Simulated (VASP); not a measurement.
## Ge2Sb2Te5: single point with PBE

Ge2Sb2Te5:

```
CELL_PARAMETERS angstrom
-4.26383 0.00000 0.00000
-2.13191 -3.69258 0.00000
0.00000 0.00000 18.81574
ATOMIC_POSITIONS crystal
Ge 0.00000 0.00000 0.79892
Ge 0.00000 0.00000 0.16122
Sb 0.33333 0.33333 0.58786
Sb 0.66667 0.66667 0.37228
Te 0.00000 0.00000 0.48007
Te 0.33333 0.33333 0.27947
Te 0.66667 0.66667 0.68067
Te 0.33333 0.33333 0.87412
Te 0.66667 0.66667 0.08602
```

This cell differs from its parent crystal: the distance across one plane changed.

```
Program                : VASP 6.6.1
Task                   : single point
Functional             : PBE
Potentials or basis    : VASP PAW PBE potentials, release 64 (Ge_d, Sb, Te)
Cutoff                 : 520 eV
k mesh                 : 11 × 11 × 3
Occupations            : gaussian, width 0.15 eV
Spin                   : no spin polarisation
Dipole correction      : no
Further INCAR settings : ALGO = Normal; EDIFF = 1e-06; NBANDS = 44
```

* Pressure: -0.1 GPa
* Largest force: 0.019 eV/Å
* Band gap on the k mesh: 0.04 eV (least direct gap 0.12 eV)

Forces on the atoms (eV/Å):
```
Ge   0.000  0.000  0.007
Ge   0.000  0.000 -0.007
Sb   0.000  0.000 -0.018
Sb   0.000  0.000  0.018
Te   0.000  0.000  0.000
Te   0.000  0.000 -0.019
Te   0.000  0.000  0.019
Te   0.000  0.000  0.012
Te   0.000  0.000 -0.012
```

Stress tensor (GPa, compression positive):
```
-0.19  0.00  0.00
 0.00 -0.19  0.00
 0.00  0.00  0.02
```

Levels at points of the mesh, in eV from the valence-band top:
```tsv
k point	band 31	band 32	band 33	band 34	band 35	band 36	band 37	band 38
(0.00, 0.00, 0.00)	-1.23	-1.01	-0.96	-0.08	0.04	0.30	0.30	1.19
```

Wall time 6.2 min on 1 thread of Intel(R) Xeon(R) 6975P-C (Granite Rapids), with other jobs on the host, peak memory 0.7 GiB.

Caveat: the cell differs from its parent crystal (the distance across one plane changed); the smearing spreads over this small gap; spin-orbit coupling is left out, which moves the levels of the heavy elements; this functional lacks dispersion, which binds layers or chains, so the pressure and a relaxed spacing across them are unreliable. A k mesh can miss the band edges.
